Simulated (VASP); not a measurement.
# Sn (I4_1/amd) in VASP: notebook

The runs below take Sn through electric field gradients, with PBE.

All numbers are computed with VASP 6.6.1; they aren't measurements. Logs are shortened: lines on timing, memory, paths and dates and some standing lists are left out, and cuts for length are marked.

## Step 1: The cell of the first run

The structure is tetragonal, space group I4_1/amd (No. 141). The conventional cell has a = 5.880 Å, b = 5.880 Å, c = 3.199 Å, α = 90.00°, β = 90.00°, γ = 90.00°. Sn (site symmetry -4m2) has 10 Sn at 3.05 to 3.79 Å within 4.0 Å.

## Step 2: Electric field gradients, PBE

Contents of INCAR:

```
SYSTEM = Sn
ALGO     = Normal         ! electronic algorithm
EDIFF    = 1E-8           ! SCF threshold, eV
ENCUT    = 520            ! plane-wave cutoff, eV
GGA      = PE             ! functional
ISIF     = 2              ! what is computed and relaxed
ISMEAR   = -1             ! smearing method
LASPH    = .TRUE.         ! aspherical terms in the spheres
LCHARG   = .FALSE.        ! write CHGCAR
LEFG     = .TRUE.       
LREAL    = .FALSE.        ! projectors in reciprocal space
LWAVE    = .FALSE.        ! write WAVECAR
NBANDS   = 21             ! bands
NELM     = 80             ! most SCF steps
PREC     = Accurate       ! precision mode
SIGMA    = 0.05           ! smearing width, eV
```

Contents of KPOINTS:

```
k-points
0
G
  12 12 12
  0 0 0
```

Contents of POSCAR:

```
Sn
1.0
   -2.9401404553      2.9401404553      1.5993019889
    2.9401404553     -2.9401404553      1.5993019889
    2.9401404553      2.9401404553     -1.5993019889
Sn
2
Direct
    0.7500000000      0.2500000000      0.5000000000
    0.0000000000      0.0000000000      0.0000000000
```

Potentials or basis: VASP PAW PBE potentials, release 64 (Sn_d).

Launch:

```console
$ cat potpaw_PBE.64/Sn_d/POTCAR > POTCAR
$ mpirun -np 1 vasp_std > vasp.out
```

OUTCAR:

```text
SYSTEM = Sn
   EDIFF = 1E-8
   ENCUT = 520
   GGA = PE
   ISIF = 2
   ISMEAR = -1
   LASPH = .TRUE.
   LREAL = .FALSE.
   NELM = 80
   PREC = Accurate

 ion  position               nearest neighbor table
   1  0.750  0.250  0.500-   2 3.05   2 3.05   2 3.05   2 3.05
   2  0.000  0.000  0.000-   1 3.05   1 3.05   1 3.05   1 3.05

  LATTYP: Found a body centered tetragonal cell.
 ALAT       =     5.8802809106
 C/A-ratio  =     0.5439542815

  Lattice vectors:

 A1 = (  -2.9401404553,   2.9401404553,   1.5993019889)
 A2 = (   2.9401404553,  -2.9401404553,   1.5993019889)
 A3 = (   2.9401404553,   2.9401404553,  -1.5993019889)

Analysis of symmetry for initial positions (statically):
=====================================================================
 Subroutine PRICEL returns:
 Original cell was already a primitive cell.

 Routine SETGRP: Setting up the symmetry group for a
 body centered tetragonal supercell.

 Subroutine GETGRP returns: Found 16 space group operations
 (whereof  8 operations were pure point group operations)
 out of a pool of 16 trial point group operations.

The static configuration has the point symmetry D_2d.
 The point group associated with its full space group is D_4h.

Analysis of symmetry for dynamics (positions and initial velocities):
=====================================================================
 Subroutine PRICEL returns:
 Original cell was already a primitive cell.

 Routine SETGRP: Setting up the symmetry group for a
 body centered tetragonal supercell.

 Subroutine GETGRP returns: Found 16 space group operations
 (whereof  8 operations were pure point group operations)
 out of a pool of 16 trial point group operations.

The dynamic configuration has the point symmetry D_2d.
 The point group associated with its full space group is D_4h.

 Subroutine INISYM returns: Found 16 space group operations
 (whereof  8 operations are pure point group operations),
 and found     1 'primitive' translations

----------------------------------------------------------------------------------------

                                     Primitive cell

  volume of cell :      55.3002

  direct lattice vectors                    reciprocal lattice vectors
    -2.940140455  2.940140455  1.599301989     0.000000000  0.170059903  0.312636390
     2.940140455 -2.940140455  1.599301989     0.170059903  0.000000000  0.312636390
     2.940140455  2.940140455 -1.599301989     0.170059903  0.170059903  0.000000000

  length of vectors
     4.454954393  4.454954393  4.454954393     0.355895888  0.355895888  0.240501021

  position of ions in fractional coordinates (direct lattice)
     0.750000000  0.250000000  0.500000000
     0.000000000  0.000000000  0.000000000

  ion indices of the primitive-cell ions
   primitive index   ion index
                 1           1
                 2           2

----------------------------------------------------------------------------------------

 KPOINTS: k-points

Automatic generation of k-mesh.
 Grid dimensions read from file:
 generate k-points for:   12   12   12

 Generating k-lattice:

  Cartesian coordinates                     Fractional coordinates (reciprocal lattice)
     0.000000000  0.014171659  0.026053032     0.083333333 -0.000000000  0.000000000
     0.014171659  0.000000000  0.026053032    -0.000000000  0.083333333  0.000000000
     0.014171659  0.014171659  0.000000000     0.000000000  0.000000000  0.083333333

  Length of vectors
     0.029657991  0.029657991  0.020041752

  Shift w.r.t. Gamma in fractional coordinates (k-lattice)
     0.000000000  0.000000000  0.000000000

 Subroutine IBZKPT returns following result:
 ===========================================

 Found    163 irreducible k-points:

 Following reciprocal coordinates:
            Coordinates               Weight
  0.000000  0.000000  0.000000      1.000000
  0.083333 -0.000000  0.000000      8.000000
  0.166667 -0.000000  0.000000      8.000000
  0.250000 -0.000000  0.000000      8.000000
  0.333333 -0.000000  0.000000      8.000000
  0.416667  0.000000 -0.000000      8.000000
[... 16 lines left out ...]
  0.500000  0.166667  0.000000     16.000000
 -0.416667  0.166667  0.000000     16.000000
 [... further k-points ...]
   k-points           NKPTS =    163   k-points in BZ     NKDIM =    163   number of bands    NBANDS=     21
   number of dos      NEDOS =    301   number of ions     NIONS =      2
   total plane-waves  NPLWV =  46656
   dimension x,y,z NGX =    36 NGY =   36 NGZ =   36
   dimension x,y,z NGXF=    72 NGYF=   72 NGZF=   72
   ions per type =               2
   NGX,Y,Z   is equivalent  to a cutoff of  13.43, 13.43, 13.43 a.u.
   NGXF,Y,Z  is equivalent  to a cutoff of  26.87, 26.87, 26.87 a.u.
 SYSTEM =  Sn
   PREC   = accura    normal or accurate (medium, high low for compatibility)
   ISTART =      0    job   : 0-new  1-cont  2-samecut
   ICHARG =      2    charge: 1-file 2-atom 10-const
   ISPIN  =      1    spin polarized calculation?
   LNONCOLLINEAR =      F non collinear calculations
   LSORBIT =      F    spin-orbit coupling
   LASPH  =      T    aspherical Exc in radial PAW
   ENCUT  =  520.0 eV  38.22 Ry    6.18 a.u.   8.28  8.28  8.28*2*pi/ulx,y,z
   NELM   =     80;   NELMIN=  2; NELMDL= -5     # of ELM steps
   EDIFF  = 0.1E-07   stopping-criterion for ELM
   LREAL  =      F    real-space projection
   EDIFFG = 0.1E-06   stopping-criterion for IOM
   NSW    =      0    number of steps for IOM
   IBRION =     -1    ionic relax: 0-MD 1-quasi-New 2-CG
   NFREE  =      0    steps in history (QN), initial steepest desc. (CG)
   ISIF   =      2    stress and relaxation
   ISYM   =      2    0-nonsym 1-usesym 2-fastsym
   POTIM  = 0.5000    time-step for ionic-motion
   TEBEG  =    0.0;   TEEND  =   0.0 temperature during run
   PSTRESS=    0.0 pullay stress
   NELECT =      28.0000    total number of electrons
   NUPDOWN=      -1.0000    fix difference up-down
   EMIN   =  10.00;   EMAX   =-10.00  energy-range for DOS
   EFERMI =   0.00;   METHOD = LEGACY
   ISMEAR =    -1;   SIGMA  =   0.05  broadening in eV -4-tet -1-fermi 0-gaus
   EFERMI_NEDOS =   21; number of points for ismear=-14 and -15
   IALGO  =     38    algorithm
   IMIX   =      4    mixing-type and parameters
     AMIX     =   0.40;   BMIX     =  1.00
     AMIX_MAG =   1.60;   BMIX_MAG =  1.00
  volume/ion in A,a.u.               =      27.65       186.59
  Fermi-wavevector in a.u.,A,eV,Ry     =   1.304824  2.465760 23.164816  1.702566
  Thomas-Fermi vector in A             =   2.435734
   LORBIT       =      0    0 simple, 1 ext, 2 COOP (PROOUT), +10 PAW based schemes
   GGA     = PE    functional components
   LHFCALC =     F    Hartree Fock is set to
   AEXX    =    0.0000 exact exchange contribution
   IVDW    =     0    specifies the selected vdW correction
   LEPSILON=     F    determine dielectric tensor
   LRPA    =     F    only Hartree local field effects (RPA)
 non-spin polarized calculation
  energy-cutoff  :      520.00
  volume of cell :       55.30
 maximum number of plane-waves:      1506
 NGX is ok and might be reduce to    36

 number of electron      27.9999989 magnetization

 Free energy of the ion-electron system (eV)
  ---------------------------------------------------
  ext. energy  EPLUGINS =         0.00000000
  ---------------------------------------------------
  free energy    TOTEN  =        -7.61016052 eV

  energy without entropy =       -7.60215938  energy(sigma->0) =       -7.60615995

 E-fermi :   7.7433     XC(G=0): -10.2176

 val. band max:        7.7384578606   @ k =   0.4167   0.4167  -0.0000
 cond. band min:       7.7695797245   @ k =  -0.4167   0.1667   0.0000
 fundamental gap:      0.0311218639
 Fermi energy:         7.7432991360

 k-point     1 :       0.0000    0.0000    0.0000
  band No.  band energies     occupation
      1     -13.8859      2.00000
      2     -13.8090      2.00000
      3     -13.7656      2.00000
      4     -13.7565      2.00000
      5     -13.6147      2.00000
      6     -13.6147      2.00000
[... 13 lines left out ...]
     20      17.4939      0.00000
     21      18.1652      0.00000
[... 529 lines left out ...]
 k-point    24 :      -0.4167    0.1667    0.0000
  band No.  band energies     occupation
      1     -13.8186      2.00000
      2     -13.7391      2.00000
      3     -13.7253      2.00000
      4     -13.7010      2.00000
      5     -13.6617      2.00000
      6     -13.6361      2.00000
[... 13 lines left out ...]
     20      15.7954      0.00000
     21      16.4459      0.00000

 [... further k-points ...]

------------------------ aborting loop because EDIFF is reached ----------------------------------------

  FORCE on cell =-STRESS in cart. coord.  units (eV):
  Direction    XX          YY          ZZ          XY          YZ          ZX
  --------------------------------------------------------------------------------------
  -------------------------------------------------------------------------------------
  Total        0.4540100      0.4540100      0.4243051      0.0000000      0.0000000      0.0000000
  in kB       13.1537437     13.1537437     12.2931237      0.0000000      0.0000000      0.0000000
  external PRESSURE =      12.8668704 kB  Pullay stress =       0.0000000 kB

 VOLUME and BASIS-vectors are now :
 -----------------------------------------------------------------------------
  energy-cutoff  :      520.00
  volume of cell :       55.30
      direct lattice vectors                 reciprocal lattice vectors
    -2.940140455  2.940140455  1.599301989     0.000000000  0.170059903  0.312636390
     2.940140455 -2.940140455  1.599301989     0.170059903  0.000000000  0.312636390
     2.940140455  2.940140455 -1.599301989     0.170059903  0.170059903  0.000000000

 POSITION                                       TOTAL-FORCE (eV/Angst)
 -----------------------------------------------------------------------------------
      0.00000      2.94014      0.79965         0.000000     -0.000000     -0.000000
      0.00000      0.00000      0.00000        -0.000000      0.000000      0.000000
 -----------------------------------------------------------------------------------
    total drift:                               -0.000000      0.000000     -0.000000

  FREE ENERGIE OF THE ION-ELECTRON SYSTEM (eV)
  ---------------------------------------------------
  free  energy   TOTEN  =        -7.6101605173 eV

  energy  without entropy=       -7.6021593783  energy(sigma->0) =       -7.60615995

 Electric field gradients (V/A^2)
---------------------------------------------------------------------
 ion       V_xx      V_yy      V_zz      V_xy      V_xz      V_yz
---------------------------------------------------------------------
   1     -19.048   -19.048    38.097     0.002     0.001     0.001
   2     -19.048   -19.048    38.097     0.002     0.001     0.001
---------------------------------------------------------------------

 Electric field gradients after diagonalization (V/A^2)
 (convention: |V_zz| > |V_xx| > |V_yy|)
----------------------------------------------------------------------
 ion       V_xx      V_yy      V_zz     asymmetry (V_yy - V_xx)/ V_zz
----------------------------------------------------------------------
   1     -19.050   -19.047    38.097       0.000
   2     -19.050   -19.047    38.097       0.000
----------------------------------------------------------------------

           NMR quadrupolar parameters

 Cq : quadrupolar parameter    Cq=e*Q*V_zz/h
 eta: asymmetry parameters     (V_yy - V_xx)/ V_zz
 Q  : nuclear electric quadrupole moment in mb (millibarn)
----------------------------------------------------------------------
 ion       Cq(MHz)       eta       Q (mb)
----------------------------------------------------------------------
   1       0.092       0.000       1.000
   2       0.092       0.000       1.000
----------------------------------------------------------------------
```

Run time: 2.7 min. Hardware: 1 thread of Intel Xeon Platinum 8488C (Sapphire Rapids), shared host; peak memory 0.3 GiB.

What came out:

- Free energy: -7.6102 eV
- Pressure: 1.3 GPa
- Band gap on the k mesh: zero (bands 14 and 15 overlap by 4.06 eV)
- Largest electric field gradient by atom: Sn +38.1 V/Å²

Levels at points of the mesh, in eV from the Fermi level:
```tsv
k point	band 10	band 11	band 12	band 13	band 14	band 15	band 16	band 17	band 18	band 19
(0.00, 0.00, 0.00)	-21.16	-10.99	-3.70	-1.93	-1.93	3.00	6.12	6.12	6.74	6.85
(0.50, 0.00, 0.00)	-21.22	-6.87	-5.33	-2.32	-1.66	-1.10	2.27	2.81	4.60	7.13
(0.50, 0.50, 0.00)	-21.28	-8.79	-8.79	0.59	0.59	1.54	1.54	5.97	5.97	9.47
(0.50, 0.50, 0.50)	-21.34	-7.50	-7.50	-4.70	-4.70	5.01	5.01	9.19	9.19	12.49
```

Electric field gradients, principal values (V/Å²):
```
atom    least   middle  greatest (by size)
1 Sn  -19.047  -19.050              38.097
2 Sn  -19.047  -19.050              38.097
```

Caveat: without QUAD_EFG the Cq values of the log hold for a quadrupole moment of 1 mb, not for the nuclei; spin-orbit coupling is left out, which moves the levels of the heavy elements.

[end of part 1 of 2]

The gap in the log of VASP goes by the Fermi energy; the results here count the filled bands.